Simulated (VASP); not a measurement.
# K3Li5Cl8 in VASP: notebook

The runs below take K3Li5Cl8 through single point, with PBE.

Program: VASP 6.6.1. These are calculated values, not measurements. Logs are shortened: lines on timing, memory, paths and dates and some standing lists are left out, and cuts for length are marked.

**1. The cell of the first run**

The cell holds a disordered packing, 16 atoms: a = 7.280 Å, b = 7.692 Å, c = 7.142 Å, α = 91.87°, β = 88.52°, γ = 87.97°.

**2. Single point, PBE**

INCAR

```
SYSTEM = K3Li5Cl8
PREC = Accurate ; ENCUT = 520
EDIFF = 1E-6 ; ISMEAR = -1
SIGMA = 0.0991 ; LREAL = Auto
LASPH = .True. ; NELM = 60
ALGO = Normal ; ISIF = 2
LWAVE = .False. ; LCHARG = .True.
GGA = PE ; LELF = .True.
LVHAR = .True. ; NBANDS = 63
```

KPOINTS

```
Automatic mesh
0
Gamma
  3 3 3
  0 0 0
```

POSCAR

```
K3Li5Cl8
1.0
    7.2786070000      0.1333350000      0.0943410000
    0.1333350000      7.6899040000     -0.1216970000
    0.0943410000     -0.1216970000      7.1404950000
Li Cl K
5 8 3
Direct
    0.2151624893      0.1287449598      0.0277008283
    0.7400664024      0.5001900199      0.1272080851
    0.9522939228      0.1774300621      0.4254548434
    0.4887662822      0.4823801815      0.5975235563
    0.7823103017      0.0459900384      0.9214522168
    0.4904598959      0.3871668975      0.9155898102
    0.9606775277      0.3101504323      0.0145217512
    0.7616868040      0.4451292689      0.4510647489
    0.2886948432      0.6657853636      0.4714018515
    0.2558737596      0.2493936845      0.3400787540
    0.3324832775      0.8943675245      0.9080939911
    0.8360426145      0.8162900848      0.1598360219
    0.7991362067      0.0131120008      0.6306157243
    0.2251624432      0.5876483426      0.0824720070
    0.5443579584      0.9673693690      0.4287505811
    0.0221296161      0.7044910725      0.7558144341
```

Potentials or basis: VASP PAW PBE potentials, release 64 (Li_sv, Cl, K_sv).

Launch:

```bash
cat potpaw_PBE.64/Li_sv/POTCAR potpaw_PBE.64/Cl/POTCAR potpaw_PBE.64/K_sv/POTCAR > POTCAR
mpirun -np 1 vasp_std > vasp.out
```

OUTCAR:

```text
SYSTEM = K3Li5Cl8
   PREC = Accurate
   ENCUT = 520
   EDIFF = 1E-6
   ISMEAR = -1
   LREAL = Auto
   LASPH = .True.
   NELM = 60
   ISIF = 2
   GGA = PE

 ion  position               nearest neighbor table
   1  0.215  0.129  0.028-  11 2.11   7 2.29  10 2.42
   2  0.740  0.500  0.127-   7 2.25   8 2.37   6 2.55  12 2.56
   3  0.952  0.177  0.425-  13 2.26  10 2.37   8 2.44
   4  0.489  0.482  0.598-   9 2.22   8 2.23   6 2.41
   5  0.782  0.046  0.921-  13 2.08  12 2.52   7 2.53
   6  0.490  0.387  0.916-   4 2.41   2 2.55  14 2.66
   7  0.961  0.310  0.015-   2 2.25   1 2.29   5 2.53  14 2.96
   8  0.762  0.445  0.451-   4 2.23   2 2.37   3 2.44
   9  0.289  0.666  0.471-   4 2.22  16 2.77  14 2.88  15 3.04
  10  0.256  0.249  0.340-   3 2.37   1 2.42  15 3.06
  11  0.332  0.894  0.908-   1 2.11  14 2.83  16 2.95
  12  0.836  0.816  0.160-   5 2.52   2 2.56  15 3.00  16 3.23
  13  0.799  0.013  0.631-   5 2.08   3 2.26  15 2.41  16 3.00
  14  0.225  0.588  0.082-   6 2.66  11 2.83   9 2.88  16 2.94   7 2.96
  15  0.544  0.967  0.429-  13 2.41  12 3.00   9 3.04  10 3.06
  16  0.022  0.704  0.756-   9 2.77  14 2.94  11 2.95  13 3.00  12 3.23

  LATTYP: Found a triclinic cell.
 ALAT       =    10.3243943610
 B/A-ratio  =     0.7450337856
 C/A-ratio  =     1.0005169292
 COS(alpha) =     0.0024177911
 COS(beta)  =     0.4927093442
 COS(gamma) =     0.7224659409

  Lattice vectors:

 A1 = (  -0.2276760000,  -7.5682070000,  -7.0187980000)
 A2 = (  -0.1333350000,  -7.6899040000,   0.1216970000)
 A3 = (  -7.3729480000,  -0.0116380000,  -7.2348360000)

Analysis of symmetry for initial positions (statically):
=====================================================================
 Subroutine PRICEL returns:
 Original cell was already a primitive cell.

 Routine SETGRP: Setting up the symmetry group for a
 triclinic supercell.

 Subroutine GETGRP returns: Found  1 space group operations
 (whereof  1 operations were pure point group operations)
 out of a pool of  2 trial point group operations.

The static configuration has the point symmetry C_1 .

Analysis of symmetry for dynamics (positions and initial velocities):
=====================================================================
 Subroutine PRICEL returns:
 Original cell was already a primitive cell.

 Routine SETGRP: Setting up the symmetry group for a
 triclinic supercell.

 Subroutine GETGRP returns: Found  1 space group operations
 (whereof  1 operations were pure point group operations)
 out of a pool of  2 trial point group operations.

The dynamic configuration has the point symmetry C_1 .

 Subroutine INISYM returns: Found  1 space group operations
 (whereof  1 operations are pure point group operations),
 and found     1 'primitive' translations

----------------------------------------------------------------------------------------

                                     Primitive cell

  volume of cell :     399.3600

  direct lattice vectors                    reciprocal lattice vectors
     7.278607000  0.133335000  0.094341000     0.137457197 -0.002412758 -0.001857221
     0.133335000  7.689904000 -0.121697000    -0.002412758  0.130118070  0.002249508
     0.094341000 -0.121697000  7.140495000    -0.001857221  0.002249508  0.140109190

  length of vectors
     7.280439431  7.692022615  7.142155083     0.137490915  0.130159877  0.140139554

  position of ions in fractional coordinates (direct lattice)
     0.215162489  0.128744960  0.027700828
     0.740066402  0.500190020  0.127208085
     0.952293923  0.177430062  0.425454843
     0.488766282  0.482380181  0.597523556
     0.782310302  0.045990038  0.921452217
     0.490459896  0.387166898  0.915589810
[... 8 lines left out ...]
     0.544357958  0.967369369  0.428750581
     0.022129616  0.704491072  0.755814434

  ion indices of the primitive-cell ions
   primitive index   ion index
                 1           1
                 2           2
                 3           3
                 4           4
                 5           5
                 6           6
[... 8 lines left out ...]
                15          15
                16          16

----------------------------------------------------------------------------------------

 KPOINTS: Automatic mesh

Automatic generation of k-mesh.
 Grid dimensions read from file:
 generate k-points for:    3    3    3

 Generating k-lattice:

  Cartesian coordinates                     Fractional coordinates (reciprocal lattice)
     0.045819066 -0.000804253 -0.000619074     0.333333333 -0.000000000 -0.000000000
    -0.000804253  0.043372690  0.000749836     0.000000000  0.333333333  0.000000000
    -0.000619074  0.000749836  0.046703063     0.000000000  0.000000000  0.333333333

  Length of vectors
     0.045830305  0.043386626  0.046713185

  Shift w.r.t. Gamma in fractional coordinates (k-lattice)
     0.000000000  0.000000000  0.000000000

 Subroutine IBZKPT returns following result:
 ===========================================

 Found     14 irreducible k-points:

 Following reciprocal coordinates:
            Coordinates               Weight
  0.000000  0.000000  0.000000      1.000000
  0.333333  0.000000  0.000000      2.000000
  0.000000  0.333333 -0.000000      2.000000
  0.333333  0.333333 -0.000000      2.000000
 -0.333333  0.333333 -0.000000      2.000000
 -0.000000 -0.000000  0.333333      2.000000
  0.333333 -0.000000  0.333333      2.000000
 -0.333333 -0.000000  0.333333      2.000000
  0.000000  0.333333  0.333333      2.000000
  0.333333  0.333333  0.333333      2.000000
 -0.333333  0.333333  0.333333      2.000000
  0.000000 -0.333333  0.333333      2.000000
  0.333333 -0.333333  0.333333      2.000000
 -0.333333 -0.333333  0.333333      2.000000
   k-points           NKPTS =     14   k-points in BZ     NKDIM =     14   number of bands    NBANDS=     63
   number of dos      NEDOS =    301   number of ions     NIONS =     16
   total plane-waves  NPLWV = 174960
   dimension x,y,z NGX =    54 NGY =   60 NGZ =   54
   dimension x,y,z NGXF=   108 NGYF=  120 NGZF=  108
   ions per type =               5   8   3
   NGX,Y,Z   is equivalent  to a cutoff of  12.33, 12.97, 12.57 a.u.
   NGXF,Y,Z  is equivalent  to a cutoff of  24.66, 25.94, 25.14 a.u.
 SYSTEM =  K3Li5Cl8
   PREC   = accura    normal or accurate (medium, high low for compatibility)
   ISTART =      0    job   : 0-new  1-cont  2-samecut
   ICHARG =      2    charge: 1-file 2-atom 10-const
   ISPIN  =      1    spin polarized calculation?
   LNONCOLLINEAR =      F non collinear calculations
   LSORBIT =      F    spin-orbit coupling
   LASPH  =      T    aspherical Exc in radial PAW
   ENCUT  =  520.0 eV  38.22 Ry    6.18 a.u.  13.54 14.30 13.28*2*pi/ulx,y,z
   NELM   =     60;   NELMIN=  2; NELMDL= -5     # of ELM steps
   EDIFF  = 0.1E-05   stopping-criterion for ELM
   LREAL  =      T    real-space projection
   EDIFFG = 0.1E-04   stopping-criterion for IOM
   NSW    =      0    number of steps for IOM
   IBRION =     -1    ionic relax: 0-MD 1-quasi-New 2-CG
   NFREE  =      0    steps in history (QN), initial steepest desc. (CG)
   ISIF   =      2    stress and relaxation
   ISYM   =      2    0-nonsym 1-usesym 2-fastsym
   POTIM  = 0.5000    time-step for ionic-motion
   TEBEG  =    0.0;   TEEND  =   0.0 temperature during run
   PSTRESS=    0.0 pullay stress
   NELECT =      98.0000    total number of electrons
   NUPDOWN=      -1.0000    fix difference up-down
   EMIN   =  10.00;   EMAX   =-10.00  energy-range for DOS
   EFERMI =   0.00;   METHOD = LEGACY
   ISMEAR =    -1;   SIGMA  =   0.10  broadening in eV -4-tet -1-fermi 0-gaus
   EFERMI_NEDOS =   21; number of points for ismear=-14 and -15
   IALGO  =     38    algorithm
   IMIX   =      4    mixing-type and parameters
     AMIX     =   0.40;   BMIX     =  1.00
     AMIX_MAG =   1.60;   BMIX_MAG =  1.00
  volume/ion in A,a.u.               =      24.96       168.44
  Fermi-wavevector in a.u.,A,eV,Ry     =   1.024933  1.936842 14.292742  1.050487
  Thomas-Fermi vector in A             =   2.158746
   LORBIT       =      0    0 simple, 1 ext, 2 COOP (PROOUT), +10 PAW based schemes
   GGA     = PE    functional components
   LHFCALC =     F    Hartree Fock is set to
   AEXX    =    0.0000 exact exchange contribution
   IVDW    =     0    specifies the selected vdW correction
   LEPSILON=     F    determine dielectric tensor
   LRPA    =     F    only Hartree local field effects (RPA)
 non-spin polarized calculation
  energy-cutoff  :      520.00
  volume of cell :      399.36
 maximum number of plane-waves:     10778
 NGX is ok and might be reduce to    54

 number of electron      97.9999995 magnetization

 Free energy of the ion-electron system (eV)
  ---------------------------------------------------
  ext. energy  EPLUGINS =         0.00000000
  ---------------------------------------------------
  free energy    TOTEN  =       -53.82955103 eV

  energy without entropy =      -53.82955103  energy(sigma->0) =      -53.82955103

 E-fermi :   1.4437     XC(G=0):  -7.4849

 val. band max:       -0.8321112319   @ k =   0.0000   0.0000   0.0000
 cond. band min:       3.7228968995   @ k =   0.0000   0.0000   0.0000
 fundamental gap:      4.5550081314
 Fermi energy:         1.4436565814

 k-point     1 :       0.0000    0.0000    0.0000
  band No.  band energies     occupation
      1     -45.3417      2.00000
      2     -45.0516      2.00000
      3     -44.9265      2.00000
      4     -44.4693      2.00000
      5     -44.3619      2.00000
      6     -29.1813      2.00000
[... 53 lines left out ...]
     60       6.9190      0.00000
     61       7.2205      0.00000

 k-point     2 :       0.3333    0.0000    0.0000
  band No.  band energies     occupation
      1     -45.3417      2.00000
      2     -45.0516      2.00000
      3     -44.9265      2.00000
      4     -44.4693      2.00000
      5     -44.3619      2.00000
      6     -29.1812      2.00000
[... 53 lines left out ...]
     60       6.9977      0.00000
     61       7.0936      0.00000

 k-point     3 :       0.0000    0.3333   -0.0000
  band No.  band energies     occupation
      1     -45.3417      2.00000
      2     -45.0516      2.00000
      3     -44.9265      2.00000
      4     -44.4693      2.00000
      5     -44.3619      2.00000
      6     -29.1813      2.00000
[... 693 lines left out ...]
     60       6.9629      0.00000
     61       7.0885      0.00000

 k-point    14 :      -0.3333   -0.3333    0.3333
  band No.  band energies     occupation
      1     -45.3417      2.00000
      2     -45.0516      2.00000
      3     -44.9265      2.00000
      4     -44.4693      2.00000
      5     -44.3619      2.00000
      6     -29.1811      2.00000
[... 53 lines left out ...]
     60       7.0219      0.00000
     61       7.2051      0.00000
 [bands above 61 left out]

------------------------ aborting loop because EDIFF is reached ----------------------------------------

  FORCE on cell =-STRESS in cart. coord.  units (eV):
  Direction    XX          YY          ZZ          XY          YZ          ZX
  --------------------------------------------------------------------------------------
  -------------------------------------------------------------------------------------
  Total       11.7077641      4.2533191      9.7925283     -2.0325315      2.0939665      2.3719762
  in kB       46.9699335     17.0637291     39.2862719     -8.1542357      8.4007047      9.5160411
  external PRESSURE =      34.4399782 kB  Pullay stress =       0.0000000 kB

 VOLUME and BASIS-vectors are now :
 -----------------------------------------------------------------------------
  energy-cutoff  :      520.00
  volume of cell :      399.36
      direct lattice vectors                 reciprocal lattice vectors
     7.278607000  0.133335000  0.094341000     0.137457197 -0.002412758 -0.001857221
     0.133335000  7.689904000 -0.121697000    -0.002412758  0.130118070  0.002249508
     0.094341000 -0.121697000  7.140495000    -0.001857221  0.002249508  0.140109190

 POSITION                                       TOTAL-FORCE (eV/Angst)
 -----------------------------------------------------------------------------------
      1.58586      1.01535      0.20243         0.210898      0.698958      0.452715
      5.46535      3.92961      0.91728        -0.355672      0.127453      0.200491
      6.99517      1.43962      3.10621         0.353260      0.523756     -0.112615
      3.67823      3.70191      4.25402        -0.137458     -0.291140      0.166611
      5.78719      0.34583      6.64783        -0.207715      0.381817      1.068158
      3.70787      2.93125      6.53692         0.848735     -0.519640     -0.536971
[... 8 lines left out ...]
      4.13160      7.45938      2.99512        -2.872131     -0.505833     -1.808197
      0.32631      5.32844      5.31324        -0.709358     -0.224281     -0.472035
 -----------------------------------------------------------------------------------
    total drift:                                0.002555     -0.005910     -0.006799

  FREE ENERGIE OF THE ION-ELECTRON SYSTEM (eV)
  ---------------------------------------------------
  free  energy   TOTEN  =       -53.8295510280 eV

  energy  without entropy=      -53.8295510277  energy(sigma->0) =      -53.82955103
```

Wall time 12 min (1 thread of Intel Xeon (Emerald Rapids), shared host); peak memory 0.53 GiB.

What came out:

```
Free energy            : -53.8296 eV
Largest force          : 3.431 eV/Å
Band gap on the k mesh : 4.55 eV
```

Forces in eV/Å, atoms in the order of the input:
```
Li   0.211  0.699  0.453
Li  -0.356  0.127  0.200
Li   0.353  0.524 -0.113
Li  -0.137 -0.291  0.167
Li  -0.208  0.382  1.068
Cl   0.849 -0.520 -0.537
Cl  -0.374 -0.444 -0.638
Cl   0.222 -0.099 -0.073
Cl   0.355  0.347 -0.105
Cl   0.006 -0.619  0.284
Cl   0.534  0.143 -0.244
Cl   0.044  0.125 -0.726
Cl   2.539  0.197  1.302
K   -0.456  0.159  1.242
K   -2.872 -0.506 -1.808
K   -0.709 -0.224 -0.472
```

Caveat: the cutoff is under 1.25 times the usual one of these potentials, so pressure, stress and relaxed cells hold a basis-set (Pulay) error; the atoms stand as in a frame of molecular dynamics.

(Part 1 of 2 ends here.)
